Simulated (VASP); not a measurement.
# Bi (Im-3m) in VASP: notebook

Runs on Bi. Level: PBEsol+D3(BJ). Tasks: single point.

Everything below comes from runs of VASP 6.6.1. Logs are shortened: lines on timing, memory, paths and dates and some standing lists are left out, and cuts for length are marked.

## Step 1: The cell of the first run

The structure is cubic, space group Im-3m (No. 229). Conventional cell: a = 3.848 Å, b = 3.848 Å, c = 3.848 Å, α = 90.00°, β = 90.00°, γ = 90.00°. Within 4.4 Å of Bi (site symmetry m-3m) lie 14 Bi at 3.33 to 3.85 Å.

This isn't the form of Bi at room conditions, which is rhombohedral.

## Step 2: Single point, PBEsol+D3(BJ)

The input, INCAR:

```
SYSTEM = Bi
ALGO = Normal
EDIFF = 1E-6
ENCUT = 500
GGA = PS
GGA_COMPAT = .False.
ISIF = 2
ISMEAR = 0
IVDW = 12
LASPH = .True.
LCHARG = .False.
LREAL = .False.
LWAVE = .False.
NBANDS = 14
NELM = 120
PREC = Accurate
SIGMA = 0.1
```

The input, KPOINTS:

```
k-points
0
Gamma
  16 16 16
  0 0 0
```

The input, POSCAR:

```
Bi
1.0
   -1.9238684606      1.9238684606      1.9238684606
    1.9238684606     -1.9238684606      1.9238684606
    1.9238684606      1.9238684606     -1.9238684606
Bi
1
Direct
    0.0000000000      0.0000000000      0.0000000000
```

Potentials or basis: VASP PAW PBE potentials, release 64 (Bi_d).

Run with:

```console
cat potpaw_PBE.64/Bi_d/POTCAR > POTCAR
mpirun -np 1 vasp_std > vasp.out
```

OUTCAR:

```text
SYSTEM = Bi
   EDIFF = 1E-6
   ENCUT = 500
   GGA = PS
   ISIF = 2
   ISMEAR = 0
   IVDW = 12
   LASPH = .True.
   LREAL = .False.
   NELM = 120
   PREC = Accurate
 IVDW          = 12

 ion  position               nearest neighbor table
   1  0.000  0.000  0.000-

  LATTYP: Found a body centered cubic cell.
 ALAT       =     3.8477369212

  Lattice vectors:

 A1 = (  -1.9238684606,   1.9238684606,   1.9238684606)
 A2 = (   1.9238684606,  -1.9238684606,   1.9238684606)
 A3 = (   1.9238684606,   1.9238684606,  -1.9238684606)

Analysis of symmetry for initial positions (statically):
=====================================================================
 Subroutine PRICEL returns:
 Original cell was already a primitive cell.

 Routine SETGRP: Setting up the symmetry group for a
 body centered cubic supercell.

 Subroutine GETGRP returns: Found 48 space group operations
 (whereof 48 operations were pure point group operations)
 out of a pool of 48 trial point group operations.

The static configuration has the point symmetry O_h .

Analysis of symmetry for dynamics (positions and initial velocities):
=====================================================================
 Subroutine PRICEL returns:
 Original cell was already a primitive cell.

 Routine SETGRP: Setting up the symmetry group for a
 body centered cubic supercell.

 Subroutine GETGRP returns: Found 48 space group operations
 (whereof 48 operations were pure point group operations)
 out of a pool of 48 trial point group operations.

The dynamic configuration has the point symmetry O_h .

 Subroutine INISYM returns: Found 48 space group operations
 (whereof 48 operations are pure point group operations),
 and found     1 'primitive' translations

----------------------------------------------------------------------------------------

                                     Primitive cell

  volume of cell :      28.4830

  direct lattice vectors                    reciprocal lattice vectors
    -1.923868461  1.923868461  1.923868461     0.000000000  0.259893028  0.259893028
     1.923868461 -1.923868461  1.923868461     0.259893028  0.000000000  0.259893028
     1.923868461  1.923868461 -1.923868461     0.259893028  0.259893028  0.000000000

  length of vectors
     3.332237921  3.332237921  3.332237921     0.367544245  0.367544245  0.367544245

  position of ions in fractional coordinates (direct lattice)
     0.000000000  0.000000000  0.000000000

  ion indices of the primitive-cell ions
   primitive index   ion index
                 1           1

----------------------------------------------------------------------------------------

 KPOINTS: k-points

Automatic generation of k-mesh.
 Grid dimensions read from file:
 generate k-points for:   16   16   16

 Generating k-lattice:

  Cartesian coordinates                     Fractional coordinates (reciprocal lattice)
     0.000000000  0.016243314  0.016243314     0.062500000  0.000000000  0.000000000
     0.016243314  0.000000000  0.016243314     0.000000000  0.062500000  0.000000000
     0.016243314  0.016243314  0.000000000     0.000000000  0.000000000  0.062500000

  Length of vectors
     0.022971515  0.022971515  0.022971515

  Shift w.r.t. Gamma in fractional coordinates (k-lattice)
     0.000000000  0.000000000  0.000000000

 Subroutine IBZKPT returns following result:
 ===========================================

 Found    145 irreducible k-points:

 Following reciprocal coordinates:
            Coordinates               Weight
  0.000000  0.000000  0.000000      1.000000
  0.062500  0.000000  0.000000     12.000000
  0.125000  0.000000  0.000000     12.000000
  0.187500  0.000000  0.000000     12.000000
  0.250000  0.000000  0.000000     12.000000
  0.312500  0.000000  0.000000     12.000000
[... 16 lines left out ...]
  0.187500  0.187500  0.000000     24.000000
  0.250000  0.187500  0.000000     48.000000
 [... further k-points ...]
   k-points           NKPTS =    145   k-points in BZ     NKDIM =    145   number of bands    NBANDS=     14
   number of dos      NEDOS =    301   number of ions     NIONS =      1
   total plane-waves  NPLWV =  13824
   dimension x,y,z NGX =    24 NGY =   24 NGZ =   24
   dimension x,y,z NGXF=    48 NGYF=   48 NGZF=   48
   ions per type =               1
   NGX,Y,Z   is equivalent  to a cutoff of  11.97, 11.97, 11.97 a.u.
   NGXF,Y,Z  is equivalent  to a cutoff of  23.95, 23.95, 23.95 a.u.
 SYSTEM =  Bi
   PREC   = accura    normal or accurate (medium, high low for compatibility)
   ISTART =      0    job   : 0-new  1-cont  2-samecut
   ICHARG =      2    charge: 1-file 2-atom 10-const
   ISPIN  =      1    spin polarized calculation?
   LNONCOLLINEAR =      F non collinear calculations
   LSORBIT =      F    spin-orbit coupling
   LASPH  =      T    aspherical Exc in radial PAW
   ENCUT  =  500.0 eV  36.75 Ry    6.06 a.u.   6.08  6.08  6.08*2*pi/ulx,y,z
   NELM   =    120;   NELMIN=  2; NELMDL= -5     # of ELM steps
   EDIFF  = 0.1E-05   stopping-criterion for ELM
   LREAL  =      F    real-space projection
   EDIFFG = 0.1E-04   stopping-criterion for IOM
   NSW    =      0    number of steps for IOM
   IBRION =     -1    ionic relax: 0-MD 1-quasi-New 2-CG
   NFREE  =      0    steps in history (QN), initial steepest desc. (CG)
   ISIF   =      2    stress and relaxation
   ISYM   =      2    0-nonsym 1-usesym 2-fastsym
   POTIM  = 0.5000    time-step for ionic-motion
   TEBEG  =    0.0;   TEEND  =   0.0 temperature during run
   PSTRESS=    0.0 pullay stress
   NELECT =      15.0000    total number of electrons
   NUPDOWN=      -1.0000    fix difference up-down
   EMIN   =  10.00;   EMAX   =-10.00  energy-range for DOS
   EFERMI =   0.00;   METHOD = LEGACY
   ISMEAR =     0;   SIGMA  =   0.10  broadening in eV -4-tet -1-fermi 0-gaus
   EFERMI_NEDOS =   21; number of points for ismear=-14 and -15
   IALGO  =     38    algorithm
   IMIX   =      4    mixing-type and parameters
     AMIX     =   0.40;   BMIX     =  1.00
     AMIX_MAG =   1.60;   BMIX_MAG =  1.00
  volume/ion in A,a.u.               =      28.48       192.21
  Fermi-wavevector in a.u.,A,eV,Ry     =   1.322036  2.498285 23.779972  1.747779
  Thomas-Fermi vector in A             =   2.451746
   LORBIT       =      0    0 simple, 1 ext, 2 COOP (PROOUT), +10 PAW based schemes
   GGA     = PS    functional components
   LHFCALC =     F    Hartree Fock is set to
   AEXX    =    0.0000 exact exchange contribution
   IVDW    =    12    specifies the selected vdW correction
   LEPSILON=     F    determine dielectric tensor
   LRPA    =     F    only Hartree local field effects (RPA)
 non-spin polarized calculation
 Gauss-broadening in eV      SIGMA  =   0.10
  energy-cutoff  :      500.00
  volume of cell :       28.48
 maximum number of plane-waves:       736
   NGX = 13   NGY = 13   NGZ = 13

 number of electron      15.0000011 magnetization

 Free energy of the ion-electron system (eV)
  ---------------------------------------------------
  ext. energy  EPLUGINS =         0.00000000
  ---------------------------------------------------
  free energy    TOTEN  =        -4.20475649 eV

  energy without entropy =       -4.20190271  energy(sigma->0) =       -4.20332960

 E-fermi :   8.8778     XC(G=0): -10.8687

 val. band max:        8.8773893825   @ k =   0.3125   0.1250   0.0625
 cond. band min:       8.8871664454   @ k =  -0.2500   0.3750   0.1250
 fundamental gap:      0.0097770629
 Fermi energy:         8.8777842620

 k-point     1 :       0.0000    0.0000    0.0000
  band No.  band energies     occupation
      1     -14.1378      2.00000
      2     -14.1378      2.00000
      3     -14.1378      2.00000
      4     -13.9645      2.00000
      5     -13.9645      2.00000
      6      -5.2902      2.00000
      7      14.6806      0.00000
      8      14.6806      0.00000
      9      14.6806      0.00000
     10      19.2043      0.00000
     11      19.3815      0.00000
     12      19.3815      0.00000
     13      19.3815      0.00000
     14      21.1791      0.00000

 k-point     2 :       0.0625    0.0000    0.0000
  band No.  band energies     occupation
      1     -14.1400      2.00000
      2     -14.1345      2.00000
      3     -14.1274      2.00000
      4     -13.9670      2.00000
      5     -13.9650      2.00000
      6      -5.2108      2.00000
      7      13.8190      0.00000
      8      14.4163      0.00000
      9      14.5954      0.00000
     10      18.6823      0.00000
     11      19.0612      0.00000
     12      19.2731      0.00000
     13      19.8251      0.00000
     14      21.5277      0.00000

 k-point     3 :       0.1250    0.0000    0.0000
  band No.  band energies     occupation
      1     -14.1460      2.00000
      2     -14.1254      2.00000
      3     -14.0974      2.00000
      4     -13.9736      2.00000
      5     -13.9660      2.00000
      6      -4.9735      2.00000
      7      12.0576      0.00000
      8      13.7700      0.00000
      9      14.3470      0.00000
     10      17.7085      0.00000
     11      18.4947      0.00000
     12      19.1684      0.00000
     13      20.7382      0.00000
     14      22.4232      0.00000
[... 324 lines left out ...]
 k-point    23 :       0.1875    0.1875    0.0000
  band No.  band energies     occupation
      1     -14.1539      2.00000
      2     -14.0987      2.00000
      3     -13.9947      2.00000
      4     -13.9784      2.00000
      5     -13.9461      2.00000
      6      -3.2424      2.00000
      7       6.8738      2.00000
      8       9.6674      0.00000
      9      12.4122      0.00000
     10      17.3947      0.00000
     11      18.1730      0.00000
     12      20.8358      0.00000
     13      22.2331      0.00000
     14      23.7852      0.00000

 k-point    24 :       0.2500    0.1875    0.0000
  band No.  band energies     occupation
      1     -14.1572      2.00000
      2     -14.0872      2.00000
      3     -13.9917      2.00000
      4     -13.9821      2.00000
      5     -13.9191      2.00000
      6      -2.5818      2.00000
      7       5.7189      2.00000
      8       8.7070      1.98426
      9      12.0361      0.00000
     10      17.2498      0.00000
     11      18.6202      0.00000
     12      21.0145      0.00000
     13      23.3464      0.00000
     14      23.5113      0.00000

 [... further k-points ...]

------------------------ aborting loop because EDIFF is reached ----------------------------------------

 Edisp (eV)   -0.57438

 E8    (eV) :    -0.4111

  FORCE on cell =-STRESS in cart. coord.  units (eV):
  Direction    XX          YY          ZZ          XY          YZ          ZX
  --------------------------------------------------------------------------------------
  -------------------------------------------------------------------------------------
  Total      -0.00919    -0.00919    -0.00919     0.00000     0.00000    -0.00000
  in kB      -0.51680    -0.51680    -0.51680     0.00000     0.00000    -0.00000
  external pressure =       -0.52 kB  Pullay stress =        0.00 kB

 VOLUME and BASIS-vectors are now :
 -----------------------------------------------------------------------------
  energy-cutoff  :      500.00
  volume of cell :       28.48
      direct lattice vectors                 reciprocal lattice vectors
    -1.923868461  1.923868461  1.923868461     0.000000000  0.259893028  0.259893028
     1.923868461 -1.923868461  1.923868461     0.259893028  0.000000000  0.259893028
     1.923868461  1.923868461 -1.923868461     0.259893028  0.259893028  0.000000000

 POSITION                                       TOTAL-FORCE (eV/Angst)
 -----------------------------------------------------------------------------------
      0.00000      0.00000      0.00000         0.000000      0.000000      0.000000
 -----------------------------------------------------------------------------------
    total drift:                               -0.000000      0.000000      0.000000

  FREE ENERGIE OF THE ION-ELECTRON SYSTEM (eV)
  ---------------------------------------------------
  free  energy   TOTEN  =        -4.7791396799 eV

  energy  without entropy=       -4.7762858961  energy(sigma->0) =       -4.77771279
```

It took 24 s on 1 thread of Intel Xeon 8481C, shared host; peak memory 0.18 GiB.

Results:

* Free energy: -4.7791 eV
* Pressure: -0.1 GPa
* Band gap on the k mesh: zero (an odd number of electrons rules out a gap without spin polarisation)
* Dispersion energy per atom: -0.574 eV

Caveat: the PAW data sets were made with another functional, which shifts forces and pressure a little; spin-orbit coupling is left out, which moves the levels of the heavy elements.

(Continued in part 2 of 2.)

The gap in the log of VASP goes by the Fermi energy; the results here count the filled bands.